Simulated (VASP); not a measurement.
# Ir (P6_3/mmc) in VASP: further runs

Ir is run at these levels: LDA; tasks: single point.

Program: VASP 6.6.1. These are calculated values, not measurements. Logs are shortened: lines on timing, memory, paths and dates and some standing lists are left out, and cuts for length are marked.

## 1. The cell of the first run

Symmetry: P6_3/mmc, No. 194, hexagonal system. The conventional cell has a = 2.651 Å, b = 2.651 Å, c = 4.035 Å, α = 90.00°, β = 90.00°, γ = 120.00°. Within 3.3 Å of Ir (site symmetry -6m2) lie 12 Ir at 2.53 to 2.65 Å.

This isn't the form of Ir at room conditions, which is fcc.

## 2. Single point, LDA

The input, INCAR:

```
SYSTEM = Ir
PREC = Accurate
ENCUT = 520
EDIFF = 1E-6
ISMEAR = 0
SIGMA = 0.15
LREAL = .False.
LASPH = .True.
NELM = 60
ALGO = Normal
ISIF = 2
LWAVE = .False.
LCHARG = .True.
LELF = .True.
LVHAR = .True.
NBANDS = 16
```

The input, KPOINTS:

```
regular mesh
0
Gamma
  18 18 10
  0 0 0
```

The input, POSCAR:

```
Ir
1.0
    2.6511000000      0.0000000000      0.0000000000
   -1.3255500000      2.2959199480      0.0000000000
    0.0000000000      0.0000000000      4.0353000000
Ir
2
Direct
    0.6666666667      0.3333333333      0.7500000000
    0.3333333333      0.6666666667      0.2500000000
```

Potentials or basis: VASP PAW LDA potentials, release 64 (Ir).

Run with:

```sh
$ cat potpaw_LDA.64/Ir/POTCAR > POTCAR
$ mpirun -np 1 vasp_std > vasp.out
```

OUTCAR:

```text
SYSTEM = Ir
   PREC = Accurate
   ENCUT = 520
   EDIFF = 1E-6
   ISMEAR = 0
   LREAL = .False.
   LASPH = .True.
   NELM = 60
   ISIF = 2

 ion  position               nearest neighbor table
   1  0.667  0.333  0.750-   2 2.53   2 2.53   2 2.53   2 2.53   2 2.53   2 2.53
   2  0.333  0.667  0.250-   1 2.53   1 2.53   1 2.53   1 2.53   1 2.53   1 2.53

  LATTYP: Found a hexagonal cell.
 ALAT       =     2.6511000000
 C/A-ratio  =     1.5221228924

  Lattice vectors:

 A1 = (   2.6511000000,   0.0000000000,   0.0000000000)
 A2 = (  -1.3255500000,   2.2959199480,   0.0000000000)
 A3 = (   0.0000000000,   0.0000000000,   4.0353000000)

Analysis of symmetry for initial positions (statically):
=====================================================================
 Subroutine PRICEL returns:
 Original cell was already a primitive cell.

 Routine SETGRP: Setting up the symmetry group for a
 hexagonal supercell.

 Subroutine GETGRP returns: Found 24 space group operations
 (whereof 12 operations were pure point group operations)
 out of a pool of 24 trial point group operations.

The static configuration has the point symmetry D_3d.
 The point group associated with its full space group is D_6h.

Analysis of symmetry for dynamics (positions and initial velocities):
=====================================================================
 Subroutine PRICEL returns:
 Original cell was already a primitive cell.

 Routine SETGRP: Setting up the symmetry group for a
 hexagonal supercell.

 Subroutine GETGRP returns: Found 24 space group operations
 (whereof 12 operations were pure point group operations)
 out of a pool of 24 trial point group operations.

The dynamic configuration has the point symmetry D_3d.
 The point group associated with its full space group is D_6h.

 Subroutine INISYM returns: Found 24 space group operations
 (whereof 12 operations are pure point group operations),
 and found     1 'primitive' translations

----------------------------------------------------------------------------------------

                                     Primitive cell

  volume of cell :      24.5617

  direct lattice vectors                    reciprocal lattice vectors
     2.651100000  0.000000000  0.000000000     0.377201916  0.217777628  0.000000000
    -1.325550000  2.295919948  0.000000000     0.000000000  0.435555256  0.000000000
     0.000000000  0.000000000  4.035300000     0.000000000  0.000000000  0.247813050

  length of vectors
     2.651100000  2.651100000  4.035300000     0.435555256  0.435555256  0.247813050

  position of ions in fractional coordinates (direct lattice)
     0.666666667  0.333333333  0.750000000
     0.333333333  0.666666667  0.250000000

  ion indices of the primitive-cell ions
   primitive index   ion index
                 1           1
                 2           2

----------------------------------------------------------------------------------------

 KPOINTS: regular mesh

Automatic generation of k-mesh.
 Grid dimensions read from file:
 generate k-points for:   18   18   10

 Generating k-lattice:

  Cartesian coordinates                     Fractional coordinates (reciprocal lattice)
     0.020955662  0.012098757  0.000000000     0.055555556 -0.000000000  0.000000000
     0.000000000  0.024197514  0.000000000     0.000000000  0.055555556  0.000000000
     0.000000000  0.000000000  0.024781305     0.000000000  0.000000000  0.100000000

  Length of vectors
     0.024197514  0.024197514  0.024781305

  Shift w.r.t. Gamma in fractional coordinates (k-lattice)
     0.000000000  0.000000000  0.000000000

 Subroutine IBZKPT returns following result:
 ===========================================

 Found    222 irreducible k-points:

 Following reciprocal coordinates:
            Coordinates               Weight
  0.000000  0.000000  0.000000      1.000000
  0.055556  0.000000  0.000000      6.000000
  0.111111  0.000000  0.000000      6.000000
  0.166667  0.000000  0.000000      6.000000
  0.222222  0.000000  0.000000      6.000000
  0.277778  0.000000  0.000000      6.000000
[... 16 lines left out ...]
  0.333333  0.111111  0.000000     12.000000
  0.388889  0.111111  0.000000     12.000000
 [... further k-points ...]
   k-points           NKPTS =    222   k-points in BZ     NKDIM =    222   number of bands    NBANDS=     16
   number of dos      NEDOS =    301   number of ions     NIONS =      2
   total plane-waves  NPLWV =  12000
   dimension x,y,z NGX =    20 NGY =   20 NGZ =   30
   dimension x,y,z NGXF=    40 NGYF=   40 NGZF=   60
   ions per type =               2
   NGX,Y,Z   is equivalent  to a cutoff of  12.54, 12.54, 12.36 a.u.
   NGXF,Y,Z  is equivalent  to a cutoff of  25.08, 25.08, 24.72 a.u.
 SYSTEM =  Ir
   PREC   = accura    normal or accurate (medium, high low for compatibility)
   ISTART =      0    job   : 0-new  1-cont  2-samecut
   ICHARG =      2    charge: 1-file 2-atom 10-const
   ISPIN  =      1    spin polarized calculation?
   LNONCOLLINEAR =      F non collinear calculations
   LSORBIT =      F    spin-orbit coupling
   LASPH  =      T    aspherical Exc in radial PAW
   ENCUT  =  520.0 eV  38.22 Ry    6.18 a.u.   4.93  4.93  7.50*2*pi/ulx,y,z
   NELM   =     60;   NELMIN=  2; NELMDL= -5     # of ELM steps
   EDIFF  = 0.1E-05   stopping-criterion for ELM
   LREAL  =      F    real-space projection
   EDIFFG = 0.1E-04   stopping-criterion for IOM
   NSW    =      0    number of steps for IOM
   IBRION =     -1    ionic relax: 0-MD 1-quasi-New 2-CG
   NFREE  =      0    steps in history (QN), initial steepest desc. (CG)
   ISIF   =      2    stress and relaxation
   ISYM   =      2    0-nonsym 1-usesym 2-fastsym
   POTIM  = 0.5000    time-step for ionic-motion
   TEBEG  =    0.0;   TEEND  =   0.0 temperature during run
   PSTRESS=    0.0 pullay stress
   NELECT =      18.0000    total number of electrons
   NUPDOWN=      -1.0000    fix difference up-down
   EMIN   =  10.00;   EMAX   =-10.00  energy-range for DOS
   EFERMI =   0.00;   METHOD = LEGACY
   ISMEAR =     0;   SIGMA  =   0.15  broadening in eV -4-tet -1-fermi 0-gaus
   EFERMI_NEDOS =   21; number of points for ismear=-14 and -15
   IALGO  =     38    algorithm
   IMIX   =      4    mixing-type and parameters
     AMIX     =   0.40;   BMIX     =  1.00
     AMIX_MAG =   1.60;   BMIX_MAG =  1.00
  volume/ion in A,a.u.               =      12.28        82.88
  Fermi-wavevector in a.u.,A,eV,Ry     =   1.475976  2.789191 29.640382  2.178507
  Thomas-Fermi vector in A             =   2.590560
   LORBIT       =      0    0 simple, 1 ext, 2 COOP (PROOUT), +10 PAW based schemes
   GGA     = CA    functional components
   LHFCALC =     F    Hartree Fock is set to
   AEXX    =    0.0000 exact exchange contribution
   IVDW    =     0    specifies the selected vdW correction
   LEPSILON=     F    determine dielectric tensor
   LRPA    =     F    only Hartree local field effects (RPA)
 non-spin polarized calculation
 Gauss-broadening in eV      SIGMA  =   0.15
  energy-cutoff  :      520.00
  volume of cell :       24.56
 maximum number of plane-waves:       687
 NGX is ok and might be reduce to    20

 number of electron      17.9999999 magnetization

 Free energy of the ion-electron system (eV)
  ---------------------------------------------------
  ext. energy  EPLUGINS =         0.00000000
  ---------------------------------------------------
  free energy    TOTEN  =       -19.67577585 eV

  energy without entropy =      -19.64817582  energy(sigma->0) =      -19.66197584

 E-fermi :  13.2326     XC(G=0): -14.9611

 val. band max:       13.2225056319   @ k =   0.3333   0.2778   0.4000
 cond. band min:      13.2364563188   @ k =   0.2778   0.1667   0.0000
 fundamental gap:      0.0139506869
 Fermi energy:        13.2326106804

 k-point     1 :       0.0000    0.0000    0.0000
  band No.  band energies     occupation
      1       0.3068      2.00000
      2       3.3144      2.00000
      3       8.2260      2.00000
      4       8.2260      2.00000
      5       8.9892      2.00000
      6       9.2704      2.00000
[... 8 lines left out ...]
     15      30.3548      0.00000
     16      31.4347      0.00000

 k-point     2 :       0.0556    0.0000    0.0000
  band No.  band energies     occupation
      1       0.4421      2.00000
      2       3.4270      2.00000
      3       7.9700      2.00000
      4       8.3428      2.00000
      5       9.1855      2.00000
      6       9.2260      2.00000
[... 8 lines left out ...]
     15      30.5105      0.00000
     16      31.6318      0.00000

 k-point     3 :       0.1111    0.0000    0.0000
  band No.  band energies     occupation
      1       0.8361      2.00000
      2       3.7399      2.00000
      3       7.5035      2.00000
      4       8.6882      2.00000
      5       8.8899      2.00000
      6       8.9998      2.00000
[... 8 lines left out ...]
     15      30.9120      0.00000
     16      32.1927      0.00000

 k-point     4 :       0.1667    0.0000    0.0000
  band No.  band energies     occupation
      1       1.4500      2.00000
      2       4.1620      2.00000
      3       7.0582      2.00000
      4       8.0723      2.00000
      5       8.7679      2.00000
      6       8.7945      2.00000
[... 8 lines left out ...]
     15      30.9966      0.00000
     16      31.9520      0.00000

 k-point     5 :       0.2222    0.0000    0.0000
  band No.  band energies     occupation
      1       2.2086      2.00000
      2       4.4919      2.00000
      3       6.8262      2.00000
      4       7.1472      2.00000
      5       8.4222      2.00000
      6       8.6234      2.00000
[... 8 lines left out ...]
     15      29.9965      0.00000
     16      30.7582      0.00000

 k-point     6 :       0.2778    0.0000    0.0000
  band No.  band energies     occupation
      1       2.9838      2.00000
      2       4.5114      2.00000
      3       6.2987      2.00000
      4       6.9707      2.00000
      5       8.0712      2.00000
      6       8.7074      2.00000
[... 8 lines left out ...]
     15      28.9332      0.00000
     16      29.0339      0.00000

 k-point     7 :       0.3333    0.0000    0.0000
  band No.  band energies     occupation
      1       3.5977      2.00000
      2       4.3112      2.00000
      3       5.6009      2.00000
      4       7.4052      2.00000
      5       7.7725      2.00000
      6       9.0563      2.00000
[... 8 lines left out ...]
     15      27.3825      0.00000
     16      28.0652      0.00000

 k-point     8 :       0.3889   -0.0000    0.0000
  band No.  band energies     occupation
      1       3.8706      2.00000
      2       4.1625      2.00000
      3       5.0864      2.00000
      4       7.5468      2.00000
      5       7.9895      2.00000
      6       9.3279      2.00000
[... 8 lines left out ...]
     15      25.9326      0.00000
     16      27.4313      0.00000

 k-point     9 :       0.4444    0.0000    0.0000
  band No.  band energies     occupation
      1       3.7994      2.00000
      2       4.2153      2.00000
      3       4.7719      2.00000
      4       7.4067      2.00000
      5       8.5278      2.00000
      6       9.2464      2.00000
[... 8 lines left out ...]
     15      25.2967      0.00000
     16      27.0454      0.00000
[... 172 lines left out ...]
 k-point    19 :       0.1111    0.1111    0.0000
  band No.  band energies     occupation
      1       1.8071      2.00000
      2       4.4256      2.00000
      3       6.7433      2.00000
      4       7.7293      2.00000
      5       8.4491      2.00000
      6       8.6924      2.00000
[... 8 lines left out ...]
     15      30.5617      0.00000
     16      31.2444      0.00000

 k-point    20 :       0.1667    0.1111    0.0000
  band No.  band energies     occupation
      1       2.5534      2.00000
      2       4.8068      2.00000
      3       6.4086      2.00000
      4       6.8993      2.00000
      5       8.1199      2.00000
      6       8.6030      2.00000
[... 8 lines left out ...]
     15      28.8653      0.00000
     16      30.1896      0.00000

 k-point    21 :       0.2222    0.1111    0.0000
  band No.  band energies     occupation
      1       3.3373      2.00000
      2       4.8893      2.00000
      3       6.1231      2.00000
      4       6.4349      2.00000
      5       7.8516      2.00000
      6       8.7071      2.00000
[... 8 lines left out ...]
     15      27.4003      0.00000
     16      29.2508      0.00000

 k-point    22 :       0.2778    0.1111    0.0000
  band No.  band energies     occupation
      1       3.9830      2.00000
      2       4.6776      2.00000
      3       5.4762      2.00000
      4       6.8519      2.00000
      5       7.6469      2.00000
      6       9.0491      2.00000
[... 8 lines left out ...]
     15      25.8335      0.00000
     16      28.4890      0.00000

 k-point    23 :       0.3333    0.1111    0.0000
  band No.  band energies     occupation
      1       4.3154      2.00000
      2       4.4732      2.00000
      3       4.9952      2.00000
      4       7.4564      2.00000
      5       7.5059      2.00000
      6       9.2312      2.00000
[... 8 lines left out ...]
     15      24.9487      0.00000
     16      27.9299      0.00000

 k-point    24 :       0.3889    0.1111    0.0000
  band No.  band energies     occupation
      1       4.2169      2.00000
      2       4.5514      2.00000
      3       4.6997      2.00000
      4       7.4249      2.00000
      5       8.0125      2.00000
      6       9.0982      2.00000
[... 8 lines left out ...]
     15      25.9495      0.00000
     16      27.5881      0.00000

 [... further k-points ...]

------------------------ aborting loop because EDIFF is reached ----------------------------------------

  FORCE on cell =-STRESS in cart. coord.  units (eV):
  Direction    XX          YY          ZZ          XY          YZ          ZX
  --------------------------------------------------------------------------------------
  -------------------------------------------------------------------------------------
  Total        9.3816597      9.3816597     16.0548015      0.0000000      0.0000000      0.0000000
  in kB      611.9720364    611.9720364   1047.2656122      0.0000000      0.0000000      0.0000000
  external PRESSURE =     757.0698950 kB  Pullay stress =       0.0000000 kB

 VOLUME and BASIS-vectors are now :
 -----------------------------------------------------------------------------
  energy-cutoff  :      520.00
  volume of cell :       24.56
      direct lattice vectors                 reciprocal lattice vectors
     2.651100000  0.000000000  0.000000000     0.377201916  0.217777628  0.000000000
    -1.325550000  2.295919948  0.000000000     0.000000000  0.435555256  0.000000000
     0.000000000  0.000000000  4.035300000     0.000000000  0.000000000  0.247813050

 POSITION                                       TOTAL-FORCE (eV/Angst)
 -----------------------------------------------------------------------------------
      1.32555      0.76531      3.02648        -0.000000     -0.000000      0.000000
     -0.00000      1.53061      1.00883         0.000000      0.000000      0.000000
 -----------------------------------------------------------------------------------
    total drift:                               -0.000000      0.000000     -0.000000

  FREE ENERGIE OF THE ION-ELECTRON SYSTEM (eV)
  ---------------------------------------------------
  free  energy   TOTEN  =       -19.6757758528 eV

  energy  without entropy=      -19.6481758235  energy(sigma->0) =      -19.66197584
```

Run time: 66 s. Hardware: 1 thread of AMD EPYC 7R13 (Zen 3), shared host; peak memory 0.15 GiB.

What came out:

```yaml
Free_energy: -19.6758 eV
Pressure: 75.7 GPa
Band_gap_on_the_k_mesh: zero (bands 9 and 10 overlap by 4.08 eV)
```

Stress tensor (GPa, compression positive):
```
 61.20   0.00   0.00
  0.00  61.20   0.00
  0.00   0.00 104.73
```

Caveat: the stress differs along the axes, from 61 to 105 GPa; spin-orbit coupling is left out, which moves the levels of the heavy elements.

(Continued in part 2 of 2.)

The gap in the log of VASP goes by the Fermi energy; the results here count the filled bands.